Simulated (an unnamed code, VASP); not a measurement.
**One calculation of Ta3WN2, two programs**

```xyz
6
Lattice="3.4086 1.9680 3.3794 -3.4086 1.9680 3.3794 0.0000 -3.9360 3.3794" Properties=species:S:1:pos:R:3 pbc="T T T"
Ta    1.7043    0.9840    1.6897
Ta    0.0000   -1.9680    1.6897
Ta   -1.7043    0.9840    1.6897
W     0.0000    0.0000    0.0000
N     0.0000    0.0000    2.2344
N     0.0000    0.0000    7.9039
```

Change from the starting cell: species swapped into the Hf2Al3Au type (R-3m, No. 166).

Alike in both runs: functional PBE; k mesh 6 × 6 × 6; occupations gaussian, width 0.1 eV; no spin polarisation.

The unnamed code relaxed the structure, and its values are those at the end. VASP's run is a single point on that final structure, the one shown.

|  | VASP | unnamed code |
| --- | --- | --- |
| version | VASP 6.6.1 | unnamed code |
| potentials or method | VASP PAW PBE potentials, release 64 (Ta_pv, W_sv, N) | scalar-relativistic, plane waves, PAW |
| plane-wave cutoff (eV) | 520 | 420 |
| valence electrons in the cell | 57 | 63 |

|  | VASP | unnamed code | unnamed code less VASP |
| --- | --- | --- | --- |
| gap on the k mesh at the Fermi level (eV) | none | none | - |
| pressure (GPa) | 0.5 | 0.1 | -0.37 |
| rms of the force components (eV/Å) | 0.022 | 0.001 | -0.0214 |

A gap of «none» marks a metal or a gap that the smearing closes. With one functional, cell and mesh, what is left measures potentials, basis and numerics. VASP's potentials hold 57 valence electrons a cell and the unnamed code's 63, so a difference there can come from the potentials and not from the codes.

Spin-orbit coupling is off throughout.

How long it took:

- unnamed code: 6.5 min of wall time on 1 thread of an Intel Xeon at 2.5 GHz (Skylake/Cascade Lake), started by `dft run input.yaml --threads 1 --pin off --max-ram 2560MiB --backend cpu --events-out ev --progress --plain --runs-dir out`.

Each run was timed once on a shared host, so it is rough. The unnamed code's time covers its whole relaxation, of 25 steps. The unnamed code was a development build.
